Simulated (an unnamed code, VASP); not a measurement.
**One calculation of NaCl, two programs**

The input INCAR:

```
SYSTEM = NaCl
PREC     = Accurate       ! precision mode
ENCUT    = 600            ! plane-wave cutoff, eV
EDIFF    = 1E-7           ! SCF threshold, eV
ISMEAR   = -1             ! smearing method
SIGMA    = 0.05           ! smearing width, eV
LREAL    = .FALSE.        ! projectors in reciprocal space
LASPH    = .TRUE.         ! aspherical terms in the spheres
NELM     = 80             ! most SCF steps
ALGO     = Normal         ! electronic algorithm
ISIF     = 3              ! what is computed and relaxed
LWAVE    = .FALSE.        ! write WAVECAR
LCHARG   = .FALSE.        ! write CHGCAR
GGA      = RP             ! functional
IVDW     = 12             ! dispersion correction
IBRION   = 2              ! ionic algorithm
NSW      = 60             ! ionic steps
EDIFFG   = -0.01          ! ionic threshold
```

Contents of KPOINTS:

```
Automatic mesh
0
G
  8 8 8
  0 0 0
```

File POSCAR:

```
NaCl
1.0
    0.0000000000      2.7940632177      2.7940632177
    2.7940632177      0.0000000000      2.7940632177
    2.7940632177      2.7940632177      0.0000000000
Cl Na
1 1
Direct
    0.5000000000      0.5000000000      0.5000000000
    0.0000000000      0.0000000000      0.0000000000
```

The input input.yaml:

```yaml
crystal:
  lattice:
    - [0.0, 2.7940632177, 2.7940632177]
    - [2.7940632177, 0.0, 2.7940632177]
    - [2.7940632177, 2.7940632177, 0.0]
  atoms:
    - { symbol: Cl, position: [0.5, 0.5, 0.5] }
    - { symbol: Na, position: [0.0, 0.0, 0.0] }
hamiltonian:
  xc: rpbe
  pseudopotentials: { kind: paw }
  dispersion: d3bj
kpoints:
  mp_grid: { grid: [8, 8, 8] }
scf:
  occupations: { method: fermi_dirac, width: 0.05 }
output:
  forces: true
  stress: true
relax:
  f_tol: 0.01
  max_steps: 40
  cell: { stress_tol: 0.05 }
```

Alike in both runs: task relaxation of cell and atoms; functional RPBE; dispersion D3(BJ); k mesh 8 × 8 × 8; occupations fermi-dirac, width 0.05 eV; no spin polarisation.

|  | VASP | unnamed code |
| --- | --- | --- |
| version | VASP 6.6.1 | unnamed code |
| potentials or method | VASP PAW PBE potentials, release 64 (Cl, Na_pv) | unnamed-code PAW |
| plane-wave cutoff (eV) | 600 | 420 |
| valence electrons in the cell | 14 | 16 |

|  | VASP | unnamed code | unnamed code less VASP |
| --- | --- | --- | --- |
| relaxed volume (Å³/atom) | 17.84 | 17.84 | -0.002 |
| relaxed cell length with the largest relative difference (Å) | 3.695 | 3.695 | -0.0002 |

VASP's potentials were made for PBE, not for RPBE. VASP's potentials hold 14 valence electrons a cell and the unnamed code's 16, so a difference there can come from the potentials and not from the codes.

Noted on VASP's run: the volume moved by over 15 %. Noted on the unnamed code's run: the volume moved by over 15 %; the plane-wave basis is chosen anew once the cell has moved, so the energies of steps on either side of that aren't comparable.

Run times:

- unnamed code: 3.1 s of wall time on 2 threads of an Arm Neoverse V1, started by `dft run input.yaml --threads 2 --pin off --max-ram 5632MiB --backend cpu --events-out ev --progress --plain --runs-dir out`.

Each time is that of a single run on a shared host, so it is rough. The unnamed code's time covers its whole relaxation, of 6 steps. The unnamed code was a development build. These times show the scale of the cost.
